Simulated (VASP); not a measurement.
# Ni (Im-3m) in VASP: single point with PBEsol

Aim: the single point of Ni with PBEsol.

All numbers are computed with VASP 6.6.1; they aren't measurements. Logs are shortened: lines on timing, memory, paths and dates and some standing lists are left out, and cuts for length are marked.

## 1. The cell of the first run

It takes space group Im-3m (No. 229, cubic). The conventional cell has a = 2.756 Å, b = 2.756 Å, c = 2.756 Å, α = 90.00°, β = 90.00°, γ = 90.00°. Within 3.2 Å of Ni (site symmetry m-3m) lie 14 Ni at 2.39 to 2.76 Å.

## 2. Single point, PBEsol

INCAR

```
SYSTEM = Ni
  ALGO = Normal
  EDIFF = 1E-6
  ENCUT = 520
  GGA = PS
  ISIF = 2
  ISMEAR = -1
  LASPH = .True.
  LCHARG = .False.
  LREAL = .False.
  LWAVE = .False.
  NBANDS = 11
  NELM = 80
  PREC = Accurate
  SIGMA = 0.13605693000000002
```

KPOINTS

```
k-points
0
Gamma
  17 17 17
  0 0 0
```

POSCAR

```
Ni
1.0
   -1.3779276463      1.3779276463      1.3779276463
    1.3779276463     -1.3779276463      1.3779276463
    1.3779276463      1.3779276463     -1.3779276463
Ni
1
Direct
    0.0000000000      0.0000000000      0.0000000000
```

Potentials or basis: VASP PAW PBE potentials, release 64 (Ni).

Command:

```
$ cat potpaw_PBE.64/Ni/POTCAR > POTCAR
$ mpirun -np 1 vasp_std > vasp.out
```

OUTCAR:

```text
SYSTEM = Ni
   EDIFF = 1E-6
   ENCUT = 520
   GGA = PS
   ISIF = 2
   ISMEAR = -1
   LASPH = .True.
   LREAL = .False.
   NELM = 80
   PREC = Accurate

 ion  position               nearest neighbor table
   1  0.000  0.000  0.000-

  LATTYP: Found a body centered cubic cell.
 ALAT       =     2.7558552926

  Lattice vectors:

 A1 = (  -1.3779276463,   1.3779276463,   1.3779276463)
 A2 = (   1.3779276463,  -1.3779276463,   1.3779276463)
 A3 = (   1.3779276463,   1.3779276463,  -1.3779276463)

Analysis of symmetry for initial positions (statically):
=====================================================================
 Subroutine PRICEL returns:
 Original cell was already a primitive cell.

 Routine SETGRP: Setting up the symmetry group for a
 body centered cubic supercell.

 Subroutine GETGRP returns: Found 48 space group operations
 (whereof 48 operations were pure point group operations)
 out of a pool of 48 trial point group operations.

The static configuration has the point symmetry O_h .

Analysis of symmetry for dynamics (positions and initial velocities):
=====================================================================
 Subroutine PRICEL returns:
 Original cell was already a primitive cell.

 Routine SETGRP: Setting up the symmetry group for a
 body centered cubic supercell.

 Subroutine GETGRP returns: Found 48 space group operations
 (whereof 48 operations were pure point group operations)
 out of a pool of 48 trial point group operations.

The dynamic configuration has the point symmetry O_h .

 Subroutine INISYM returns: Found 48 space group operations
 (whereof 48 operations are pure point group operations),
 and found     1 'primitive' translations

----------------------------------------------------------------------------------------

                                     Primitive cell

  volume of cell :      10.4650

  direct lattice vectors                    reciprocal lattice vectors
    -1.377927646  1.377927646  1.377927646     0.000000000  0.362863755  0.362863755
     1.377927646 -1.377927646  1.377927646     0.362863755  0.000000000  0.362863755
     1.377927646  1.377927646 -1.377927646     0.362863755  0.362863755  0.000000000

  length of vectors
     2.386640693  2.386640693  2.386640693     0.513166844  0.513166844  0.513166844

  position of ions in fractional coordinates (direct lattice)
     0.000000000  0.000000000  0.000000000

  ion indices of the primitive-cell ions
   primitive index   ion index
                 1           1

----------------------------------------------------------------------------------------

 KPOINTS: k-points

Automatic generation of k-mesh.
 Grid dimensions read from file:
 generate k-points for:   17   17   17

 Generating k-lattice:

  Cartesian coordinates                     Fractional coordinates (reciprocal lattice)
     0.000000000  0.021344927  0.021344927     0.058823529  0.000000000  0.000000000
     0.021344927  0.000000000  0.021344927     0.000000000  0.058823529  0.000000000
     0.021344927  0.021344927  0.000000000     0.000000000  0.000000000  0.058823529

  Length of vectors
     0.030186285  0.030186285  0.030186285

  Shift w.r.t. Gamma in fractional coordinates (k-lattice)
     0.000000000  0.000000000  0.000000000

 Subroutine IBZKPT returns following result:
 ===========================================

 Found    165 irreducible k-points:

 Following reciprocal coordinates:
            Coordinates               Weight
  0.000000  0.000000  0.000000      1.000000
  0.058824  0.000000  0.000000     12.000000
  0.117647  0.000000  0.000000     12.000000
  0.176471  0.000000  0.000000     12.000000
  0.235294  0.000000  0.000000     12.000000
  0.294118  0.000000  0.000000     12.000000
[... 16 lines left out ...]
  0.411765  0.117647  0.000000     48.000000
  0.176471  0.176471  0.000000     24.000000
 [... further k-points ...]
   k-points           NKPTS =    165   k-points in BZ     NKDIM =    165   number of bands    NBANDS=     11
   number of dos      NEDOS =    301   number of ions     NIONS =      1
   total plane-waves  NPLWV =   5832
   dimension x,y,z NGX =    18 NGY =   18 NGZ =   18
   dimension x,y,z NGXF=    36 NGYF=   36 NGZF=   36
   ions per type =               1
   NGX,Y,Z   is equivalent  to a cutoff of  12.54, 12.54, 12.54 a.u.
   NGXF,Y,Z  is equivalent  to a cutoff of  25.08, 25.08, 25.08 a.u.
 SYSTEM =  Ni
   PREC   = accura    normal or accurate (medium, high low for compatibility)
   ISTART =      0    job   : 0-new  1-cont  2-samecut
   ICHARG =      2    charge: 1-file 2-atom 10-const
   ISPIN  =      1    spin polarized calculation?
   LNONCOLLINEAR =      F non collinear calculations
   LSORBIT =      F    spin-orbit coupling
   LASPH  =      T    aspherical Exc in radial PAW
   ENCUT  =  520.0 eV  38.22 Ry    6.18 a.u.   4.44  4.44  4.44*2*pi/ulx,y,z
   NELM   =     80;   NELMIN=  2; NELMDL= -5     # of ELM steps
   EDIFF  = 0.1E-05   stopping-criterion for ELM
   LREAL  =      F    real-space projection
[... 7 lines left out ...]
   TEBEG  =    0.0;   TEEND  =   0.0 temperature during run
   PSTRESS=    0.0 pullay stress
   NELECT =      10.0000    total number of electrons
   NUPDOWN=      -1.0000    fix difference up-down
   EMIN   =  10.00;   EMAX   =-10.00  energy-range for DOS
   EFERMI =   0.00;   METHOD = LEGACY
   ISMEAR =    -1;   SIGMA  =   0.14  broadening in eV -4-tet -1-fermi 0-gaus
   EFERMI_NEDOS =   21; number of points for ismear=-14 and -15
   IALGO  =     38    algorithm
   IMIX   =      4    mixing-type and parameters
     AMIX     =   0.40;   BMIX     =  1.00
     AMIX_MAG =   1.60;   BMIX_MAG =  1.00
  volume/ion in A,a.u.               =      10.46        70.62
  Fermi-wavevector in a.u.,A,eV,Ry     =   1.612483  3.047151 35.376518  2.600101
  Thomas-Fermi vector in A             =   2.707706
   LORBIT       =      0    0 simple, 1 ext, 2 COOP (PROOUT), +10 PAW based schemes
   GGA     = PS    functional components
   LHFCALC =     F    Hartree Fock is set to
   AEXX    =    0.0000 exact exchange contribution
   IVDW    =     0    specifies the selected vdW correction
   LEPSILON=     F    determine dielectric tensor
   LRPA    =     F    only Hartree local field effects (RPA)
 non-spin polarized calculation
  energy-cutoff  :      520.00
  volume of cell :       10.46
 maximum number of plane-waves:       321
 NGX is ok and might be reduce to    18
   NGX =  9   NGY =  9   NGZ =  9

 number of electron      10.0000010 magnetization

 Free energy of the ion-electron system (eV)
  ---------------------------------------------------
  ext. energy  EPLUGINS =         0.00000000
  ---------------------------------------------------
  free energy    TOTEN  =        -6.08548784 eV

  energy without entropy =       -5.96490291  energy(sigma->0) =       -6.02519537

 E-fermi :   9.5856     XC(G=0): -13.6644

 val. band max:        9.5751307769   @ k =  -0.4118   0.4118   0.2941
 cond. band min:       9.5875439945   @ k =  -0.2353   0.3529   0.0588
 fundamental gap:      0.0124132175
 Fermi energy:         9.5856372520

 k-point     1 :       0.0000    0.0000    0.0000
  band No.  band energies     occupation
      1       0.4144      2.00000
      2       7.5437      2.00000
      3       7.5437      2.00000
      4       7.5437      2.00000
      5       8.9645      1.97940
      6       8.9645      1.97940
      7      36.4206      0.00000
      8      36.4206      0.00000
      9      36.4206      0.00000
     10      41.5886      0.00000
     11      41.5886      0.00000

 k-point     2 :       0.0588    0.0000    0.0000
  band No.  band energies     occupation
      1       0.5622      2.00000
      2       7.5078      2.00000
      3       7.5405      2.00000
      4       7.6138      2.00000
      5       8.9279      1.98422
      6       8.9673      1.97897
      7      35.2646      0.00000
      8      36.1597      0.00000
      9      36.2457      0.00000
     10      40.5765      0.00000
     11      40.9380      0.00000

 k-point     3 :       0.1176    0.0000    0.0000
  band No.  band energies     occupation
      1       0.9979      2.00000
      2       7.4055      2.00000
      3       7.5213      2.00000
      4       7.8180      2.00000
      5       8.8411      1.99163
      6       8.9765      1.97752
      7      32.6818      0.00000
      8      35.2319      0.00000
      9      35.8293      0.00000
     10      38.6856      0.00000
     11      39.5837      0.00000

 k-point     4 :       0.1765    0.0000    0.0000
  band No.  band energies     occupation
      1       1.6961      2.00000
      2       7.2529      2.00000
      3       7.4687      2.00000
      4       8.1385      1.99995
      5       8.7611      1.99534
      6       8.9935      1.97457
      7      29.6339      0.00000
      8      33.8382      0.00000
      9      35.3487      0.00000
     10      36.5946      0.00000
     11      38.6991      0.00000

 k-point     5 :       0.2353    0.0000    0.0000
  band No.  band energies     occupation
      1       2.5995      2.00000
      2       7.0727      2.00000
      3       7.4031      2.00000
      4       8.5442      1.99905
      5       8.7385      1.99605
      6       9.0191      1.96939
      7      26.5189      0.00000
      8      32.4023      0.00000
      9      34.7004      0.00000
     10      34.9089      0.00000
     11      38.1627      0.00000
[... 211 lines left out ...]
 k-point    21 :       0.2941    0.1176    0.0000
  band No.  band energies     occupation
      1       4.7175      2.00000
      2       6.7462      2.00000
      3       7.3748      2.00000
      4       8.7743      1.99487
      5       9.1761      1.90602
      6      10.0160      0.08117
      7      21.0006      0.00000
      8      26.8804      0.00000
      9      30.7544      0.00000
     10      36.0536      0.00000
     11      40.9453      0.00000

 k-point    22 :       0.3529    0.1176    0.0000
  band No.  band energies     occupation
      1       5.1049      2.00000
      2       6.6389      2.00000
      3       7.8252      2.00000
      4       8.8549      1.99074
      5       9.2705      1.82047
      6      10.7707      0.00033
      7      18.5649      0.00000
      8      26.2600      0.00000
      9      30.0032      0.00000
     10      35.8902      0.00000
     11      40.9509      0.00000

 k-point    23 :       0.4118    0.1176    0.0000
  band No.  band energies     occupation
      1       5.2130      2.00000
      2       6.5837      2.00000
      3       8.1613      1.99994
      4       8.8845      1.98850
      5       9.3838      1.63027
      6      11.5374      0.00000
      7      16.8906      0.00000
      8      25.9367      0.00000
      9      29.6149      0.00000
     10      35.8073      0.00000
     11      40.9522      0.00000

 k-point    24 :       0.1765    0.1765    0.0000
  band No.  band energies     occupation
      1       3.8724      2.00000
      2       6.9649      2.00000
      3       7.0383      2.00000
      4       8.6473      1.99798
      5       9.1109      1.94076
      6       9.4373      1.49676
      7      25.2896      0.00000
      8      26.1304      0.00000
      9      31.8942      0.00000
     10      36.8182      0.00000
     11      40.2845      0.00000

 [... further k-points ...]
[... 5 lines left out ...]
  --------------------------------------------------------------------------------------
  -------------------------------------------------------------------------------------
  Total       -0.0343821     -0.0343821     -0.0343821      0.0000000      0.0000000     -0.0000000
  in kB       -5.2638573     -5.2638573     -5.2638573      0.0000000      0.0000000     -0.0000000
  external PRESSURE =      -5.2638573 kB  Pullay stress =       0.0000000 kB

 VOLUME and BASIS-vectors are now :
 -----------------------------------------------------------------------------
  energy-cutoff  :      520.00
  volume of cell :       10.46
      direct lattice vectors                 reciprocal lattice vectors
    -1.377927646  1.377927646  1.377927646     0.000000000  0.362863755  0.362863755
     1.377927646 -1.377927646  1.377927646     0.362863755  0.000000000  0.362863755
     1.377927646  1.377927646 -1.377927646     0.362863755  0.362863755  0.000000000

 POSITION                                       TOTAL-FORCE (eV/Angst)
 -----------------------------------------------------------------------------------
      0.00000      0.00000      0.00000        -0.000000      0.000000     -0.000000
 -----------------------------------------------------------------------------------
    total drift:                                0.000000     -0.000000      0.000000

  FREE ENERGIE OF THE ION-ELECTRON SYSTEM (eV)
  ---------------------------------------------------
  free  energy   TOTEN  =        -6.0854878428 eV

  energy  without entropy=       -5.9649029056  energy(sigma->0) =       -6.02519537
```

Run time: 19 s. Hardware: 1 thread of AMD EPYC 7R43 (Zen 3), shared host; peak memory 0.09 GiB.

Results:

| Quantity | Value |
| --- | --- |
| Free energy | -6.0855 eV |
| Pressure | -0.5 GPa |
| Band gap on the k mesh | zero (band 5 reaches 9.94 eV, above the bottom of band 6 at 8.90 eV) |

Caveat: the PAW data sets were made with another functional, which shifts forces and pressure a little; the run has no spin polarisation. Spin polarisation is off, so any magnetic state and its effect on volume and gap are missing.
